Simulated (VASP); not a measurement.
# Mg2ZnS3 (P3m1) in VASP: single point with PBE

Aim: the single point of Mg2ZnS3 with PBE.

Everything below comes from runs of VASP 6.6.1. Logs are shortened: lines on timing, memory, paths and dates and some standing lists are left out, and cuts for length are marked.

### Step 1. The cell of the first run

The structure is trigonal, space group P3m1 (No. 156). Conventional cell: a = 5.566 Å, b = 5.566 Å, c = 5.033 Å, α = 90.00°, β = 90.00°, γ = 120.00°. Within 3.3 Å of Mg (site symmetry 3m) lie 2 Zn at 2.51 to 2.52 Å and 6 S at 2.79 Å. Within 3.5 Å of Mg (site symmetry 3m) lie 6 S at 2.59 to 3.44 Å and 3 Zn at 3.30 Å. Within 3.3 Å of Zn (site symmetry 3m) lie 5 Mg at 2.51 to 3.30 Å. S (site symmetry m) has 4 Mg at 2.59 to 3.44 Å and 4 S at 2.73 to 2.83 Å and 2 Zn at 3.61 Å within 3.7 Å.

The cell was generated, and may not be a known phase.

### Step 2. Single point, PBE

Contents of INCAR:

```
PREC = Accurate
ENCUT = 600
EDIFF = 1E-6
ISMEAR = 0
SIGMA = 0.15
LREAL = False
LASPH = True
NELM = 120
ALGO = Normal
ISIF = 2
LWAVE = False
LCHARG = False
GGA = PE
NBANDS = 26
GGA_COMPAT = False
```

Contents of KPOINTS:

```
regular mesh
0
Gamma
  3 3 2
```

Contents of POSCAR:

```
Mg2ZnS3
1.0
    5.5656705844      0.0000000000      0.0000000000
   -2.7828352922      4.8200121152      0.0000000000
    0.0000000000      0.0000000000      5.0327001235
Mg Zn S
2 1 3
Direct
    0.3333333333      0.6666666667     -0.2093082259
    0.6666666667      0.3333333333      0.1448426975
    0.3333333333      0.6666666667      0.2898089481
    0.8363438049      0.1636561951      0.7455921601
    0.8363438049      0.6726876098      0.7455921601
    0.3273123902      0.1636561951      0.7455921601
```

Potentials or basis: VASP PAW PBE potentials, release 64 (Mg, Zn, S).

The run is started by

```
cat potpaw_PBE.64/Mg/POTCAR potpaw_PBE.64/Zn/POTCAR potpaw_PBE.64/S/POTCAR > POTCAR
mpirun -np 1 vasp_std > vasp.out
```

OUTCAR:

```text
PREC = Accurate
   ENCUT = 600
   EDIFF = 1E-6
   ISMEAR = 0
   LREAL = False
   LASPH = True
   NELM = 120
   ISIF = 2
   GGA = PE

 ion  position               nearest neighbor table
   1  0.333  0.667  0.791-   3 2.51   3 2.52   5 2.79   6 2.79   4 2.79   4 2.79   5 2.79   6 2.79

   2  0.667  0.333  0.145-   4 2.59   6 2.59   5 2.59   3 3.30   3 3.30   3 3.30
   3  0.333  0.667  0.290-   1 2.51   1 2.52   2 3.30   2 3.30   2 3.30
   4  0.836  0.164  0.746-   2 2.59   6 2.73   5 2.73   1 2.79   1 2.79
   5  0.836  0.673  0.746-   2 2.59   4 2.73   6 2.73   1 2.79   1 2.79
   6  0.327  0.164  0.746-   2 2.59   4 2.73   5 2.73   1 2.79   1 2.79

  LATTYP: Found a hexagonal cell.
 ALAT       =     5.5656705844
 C/A-ratio  =     0.9042396684

  Lattice vectors:

 A1 = (   5.5656705844,   0.0000000000,   0.0000000000)
 A2 = (  -2.7828352922,   4.8200121152,   0.0000000000)
 A3 = (   0.0000000000,   0.0000000000,   5.0327001235)

Analysis of symmetry for initial positions (statically):
=====================================================================
 Subroutine PRICEL returns:
 Original cell was already a primitive cell.

 Routine SETGRP: Setting up the symmetry group for a
 hexagonal supercell.

 Subroutine GETGRP returns: Found  6 space group operations
 (whereof  6 operations were pure point group operations)
 out of a pool of 24 trial point group operations.

The static configuration has the point symmetry C_3v.

Analysis of symmetry for dynamics (positions and initial velocities):
=====================================================================
 Subroutine PRICEL returns:
 Original cell was already a primitive cell.

 Routine SETGRP: Setting up the symmetry group for a
 hexagonal supercell.

 Subroutine GETGRP returns: Found  6 space group operations
 (whereof  6 operations were pure point group operations)
 out of a pool of 24 trial point group operations.

The dynamic configuration has the point symmetry C_3v.

 Subroutine INISYM returns: Found  6 space group operations
 (whereof  6 operations are pure point group operations),
 and found     1 'primitive' translations

----------------------------------------------------------------------------------------

                                     Primitive cell

  volume of cell :     135.0102

  direct lattice vectors                    reciprocal lattice vectors
     5.565670584  0.000000000  0.000000000     0.179672869  0.103734179  0.000000000
    -2.782835292  4.820012115  0.000000000     0.000000000  0.207468358  0.000000000
     0.000000000  0.000000000  5.032700123     0.000000000  0.000000000  0.198700494

  length of vectors
     5.565670584  5.565670584  5.032700123     0.207468358  0.207468358  0.198700494

  position of ions in fractional coordinates (direct lattice)
     0.333333333  0.666666667  0.790691774
     0.666666667  0.333333333  0.144842698
     0.333333333  0.666666667  0.289808948
     0.836343805  0.163656195  0.745592160
     0.836343805  0.672687610  0.745592160
     0.327312390  0.163656195  0.745592160

  ion indices of the primitive-cell ions
   primitive index   ion index
                 1           1
                 2           2
                 3           3
                 4           4
                 5           5
                 6           6

----------------------------------------------------------------------------------------

 KPOINTS: regular mesh

Automatic generation of k-mesh.
 Grid dimensions read from file:
 generate k-points for:    3    3    2

 Generating k-lattice:

  Cartesian coordinates                     Fractional coordinates (reciprocal lattice)
     0.059890956  0.034578060  0.000000000     0.333333333  0.000000000  0.000000000
     0.000000000  0.069156119  0.000000000     0.000000000  0.333333333  0.000000000
     0.000000000  0.000000000  0.099350247     0.000000000  0.000000000  0.500000000

  Length of vectors
     0.069156119  0.069156119  0.099350247

  Shift w.r.t. Gamma in fractional coordinates (k-lattice)
     0.000000000  0.000000000  0.000000000

 Subroutine IBZKPT returns following result:
 ===========================================

 Found      6 irreducible k-points:

 Following reciprocal coordinates:
            Coordinates               Weight
  0.000000  0.000000  0.000000      1.000000
  0.333333  0.000000  0.000000      6.000000
  0.333333  0.333333  0.000000      2.000000
  0.000000  0.000000  0.500000      1.000000
  0.333333  0.000000  0.500000      6.000000
  0.333333  0.333333  0.500000      2.000000
   k-points           NKPTS =      6   k-points in BZ     NKDIM =      6   number of bands    NBANDS=     26
   number of dos      NEDOS =    301   number of ions     NIONS =      6
   total plane-waves  NPLWV =  92160
   dimension x,y,z NGX =    48 NGY =   48 NGZ =   40
   dimension x,y,z NGXF=    96 NGYF=   96 NGZF=   80
   ions per type =               2   1   3
   NGX,Y,Z   is equivalent  to a cutoff of  14.34, 14.34, 13.21 a.u.
   NGXF,Y,Z  is equivalent  to a cutoff of  28.68, 28.68, 26.43 a.u.
 SYSTEM =  unknown system
   PREC   = accura    normal or accurate (medium, high low for compatibility)
   ISTART =      0    job   : 0-new  1-cont  2-samecut
   ICHARG =      2    charge: 1-file 2-atom 10-const
   ISPIN  =      1    spin polarized calculation?
   LNONCOLLINEAR =      F non collinear calculations
   LSORBIT =      F    spin-orbit coupling
   LASPH  =      T    aspherical Exc in radial PAW
   ENCUT  =  600.0 eV  44.10 Ry    6.64 a.u.  11.12 11.12 10.05*2*pi/ulx,y,z
   NELM   =    120;   NELMIN=  2; NELMDL= -5     # of ELM steps
   EDIFF  = 0.1E-05   stopping-criterion for ELM
   LREAL  =      F    real-space projection
   EDIFFG = 0.1E-04   stopping-criterion for IOM
   NSW    =      0    number of steps for IOM
   IBRION =     -1    ionic relax: 0-MD 1-quasi-New 2-CG
   NFREE  =      0    steps in history (QN), initial steepest desc. (CG)
   ISIF   =      2    stress and relaxation
   ISYM   =      2    0-nonsym 1-usesym 2-fastsym
   POTIM  = 0.5000    time-step for ionic-motion
   TEBEG  =    0.0;   TEEND  =   0.0 temperature during run
   PSTRESS=    0.0 pullay stress
   NELECT =      34.0000    total number of electrons
   NUPDOWN=      -1.0000    fix difference up-down
   EMIN   =  10.00;   EMAX   =-10.00  energy-range for DOS
   EFERMI =   0.00;   METHOD = LEGACY
   ISMEAR =     0;   SIGMA  =   0.15  broadening in eV -4-tet -1-fermi 0-gaus
   EFERMI_NEDOS =   21; number of points for ismear=-14 and -15
   IALGO  =     38    algorithm
   IMIX   =      4    mixing-type and parameters
     AMIX     =   0.40;   BMIX     =  1.00
     AMIX_MAG =   1.60;   BMIX_MAG =  1.00
  volume/ion in A,a.u.               =      22.50       151.85
  Fermi-wavevector in a.u.,A,eV,Ry     =   1.033822  1.953639 14.541730  1.068787
  Thomas-Fermi vector in A             =   2.168087
   LORBIT       =      0    0 simple, 1 ext, 2 COOP (PROOUT), +10 PAW based schemes
   GGA     = PE    functional components
   LHFCALC =     F    Hartree Fock is set to
   AEXX    =    0.0000 exact exchange contribution
   IVDW    =     0    specifies the selected vdW correction
   LEPSILON=     F    determine dielectric tensor
   LRPA    =     F    only Hartree local field effects (RPA)
 non-spin polarized calculation
 Gauss-broadening in eV      SIGMA  =   0.15
  energy-cutoff  :      600.00
  volume of cell :      135.01
 maximum number of plane-waves:      4524
 NGX is ok and might be reduce to    48

 number of electron      34.0000004 magnetization

 Free energy of the ion-electron system (eV)
  ---------------------------------------------------
  ext. energy  EPLUGINS =         0.00000000
  ---------------------------------------------------
  free energy    TOTEN  =       -16.26608281 eV

  energy without entropy =      -16.24418781  energy(sigma->0) =      -16.25513531

 E-fermi :   2.9832     XC(G=0):  -8.8234

 val. band max:        2.8187359721   @ k =   0.3333   0.3333   0.0000
 cond. band min:       3.0776566936   @ k =   0.3333   0.0000   0.0000
 fundamental gap:      0.2589207216
 Fermi energy:         2.9831715586

 k-point     1 :       0.0000    0.0000    0.0000
  band No.  band energies     occupation
      1     -11.2588      2.00000
      2      -8.3017      2.00000
      3      -8.3017      2.00000
      4      -4.6777      2.00000
      5      -4.4855      2.00000
      6      -4.4855      2.00000
[... 18 lines left out ...]
     25       7.9084      0.00000
     26       8.1234      0.00000

 k-point     2 :       0.3333    0.0000    0.0000
  band No.  band energies     occupation
      1     -10.8072      2.00000
      2      -9.2729      2.00000
      3      -8.3908      2.00000
      4      -4.7020      2.00000
      5      -4.4937      2.00000
      6      -4.4868      2.00000
[... 18 lines left out ...]
     25       9.2017      0.00000
     26       9.3919      0.00000

 k-point     3 :       0.3333    0.3333    0.0000
  band No.  band energies     occupation
      1     -10.1177      2.00000
      2     -10.0940      2.00000
      3      -8.5538      2.00000
      4      -4.6971      2.00000
      5      -4.4939      2.00000
      6      -4.4915      2.00000
[... 18 lines left out ...]
     25       9.7768      0.00000
     26       9.8041      0.00000

 k-point     4 :       0.0000    0.0000    0.5000
  band No.  band energies     occupation
      1     -11.2057      2.00000
      2      -8.2777      2.00000
      3      -8.2777      2.00000
      4      -4.6322      2.00000
      5      -4.5142      2.00000
      6      -4.5142      2.00000
[... 18 lines left out ...]
     25       9.8557      0.00000
     26       9.8557      0.00000

 k-point     5 :       0.3333    0.0000    0.5000
  band No.  band energies     occupation
      1     -10.7615      2.00000
      2      -9.2368      2.00000
      3      -8.3674      2.00000
      4      -4.6314      2.00000
      5      -4.4910      2.00000
      6      -4.4844      2.00000
[... 18 lines left out ...]
     25       9.2552      0.00000
     26       9.9131      0.00000

 k-point     6 :       0.3333    0.3333    0.5000
  band No.  band energies     occupation
      1     -10.0917      2.00000
      2     -10.0466      2.00000
      3      -8.5114      2.00000
      4      -4.6308      2.00000
      5      -4.4804      2.00000
      6      -4.4795      2.00000
[... 18 lines left out ...]
     25       8.9296      0.00000
     26       9.7646      0.00000

------------------------ aborting loop because EDIFF is reached ----------------------------------------

  FORCE on cell =-STRESS in cart. coord.  units (eV):
  Direction    XX          YY          ZZ          XY          YZ          ZX
  --------------------------------------------------------------------------------------
  -------------------------------------------------------------------------------------
  Total        0.0333585      0.0333585     -0.1244237      0.0000000      0.0000000     -0.0000000
  in kB        0.3958684      0.3958684     -1.4765460      0.0000000      0.0000000     -0.0000000
  external PRESSURE =      -0.2282697 kB  Pullay stress =       0.0000000 kB

 VOLUME and BASIS-vectors are now :
 -----------------------------------------------------------------------------
  energy-cutoff  :      600.00
  volume of cell :      135.01
      direct lattice vectors                 reciprocal lattice vectors
     5.565670584  0.000000000  0.000000000     0.179672869  0.103734179  0.000000000
    -2.782835292  4.820012115  0.000000000     0.000000000  0.207468358  0.000000000
     0.000000000  0.000000000  5.032700123     0.000000000  0.000000000  0.198700494

 POSITION                                       TOTAL-FORCE (eV/Angst)
 -----------------------------------------------------------------------------------
     -0.00000      3.21334      3.97931         0.000000     -0.000000     -0.035514
      2.78284      1.60667      0.72895         0.000000     -0.000000     -0.093113
     -0.00000      3.21334      1.45852         0.000000     -0.000000      0.030158
      4.19939      0.78882      3.75234        -0.022584      0.013039      0.032823
      2.78284      3.24236      3.75234         0.000000     -0.026077      0.032823
      1.36628      0.78882      3.75234         0.022584      0.013039      0.032823
 -----------------------------------------------------------------------------------
    total drift:                               -0.000000     -0.000000     -0.001787

  FREE ENERGIE OF THE ION-ELECTRON SYSTEM (eV)
  ---------------------------------------------------
  free  energy   TOTEN  =       -16.2660828111 eV

  energy  without entropy=      -16.2441878091  energy(sigma->0) =      -16.25513531
```

It took 29 s on 1 thread of Intel Xeon 8481C, shared host; peak memory 0.3 GiB.

Results:

| Property | Result |
| --- | --- |
| Free energy | -16.2661 eV |
| Pressure | 0.0 GPa |
| Largest force | 0.093 eV/Å |
| Band gap on the k mesh | zero (bands 17 and 18 overlap by 1.09 eV) |

Forces on the atoms (eV/Å):
```
Mg   0.000  0.000 -0.036
Mg   0.000  0.000 -0.093
Zn   0.000  0.000  0.030
S   -0.023  0.013  0.033
S    0.000 -0.026  0.033
S    0.023  0.013  0.033
```

Caveat: the k points lie up to 0.62 Å⁻¹ apart, too coarse for converged energies and pressures of a metal.

The gap in the log of VASP goes by the Fermi energy; the results here count the filled bands.